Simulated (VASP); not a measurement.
BAs, 2 atoms in the cell. The structure is cubic, space group F-43m (No. 216). The conventional cell has a = 4.949 Å, b = 4.949 Å, c = 4.949 Å, α = 90.00°, β = 90.00°, γ = 90.00°. B (site symmetry -43m) has 4 As at 2.14 Å within 2.8 Å. Within 2.8 Å of As (site symmetry -43m) lie 4 B at 2.14 Å. 

* Program: VASP 6.6.1
* Task: single point
* Functional: PBE
* Potentials or basis: VASP PAW PBE potentials, release 64 (B, As)
* Cutoff: 500 eV
* k mesh: 10 × 10 × 10
* Occupations: gaussian, width 0.02 eV
* Spin: no spin polarisation
* Dipole correction: no
* Further INCAR settings: ALGO = Normal; EDIFF = 1e-06; NBANDS = 11

Potentials or basis: VASP PAW PBE potentials, release 64 (B, As).

The run is started by

```bash
$ cat potpaw_PBE.64/B/POTCAR potpaw_PBE.64/As/POTCAR > POTCAR
$ mpirun -np 1 vasp_std > vasp.out
```

Hardware: 1 thread of Intel Xeon 8481C, on a shared host.

How long does it take, and how much memory?

Run time: 20 s on 1 thread of Intel Xeon 8481C, on a shared host, peak memory 0.16 GiB. Counts: scf iterations 12, k points 47.
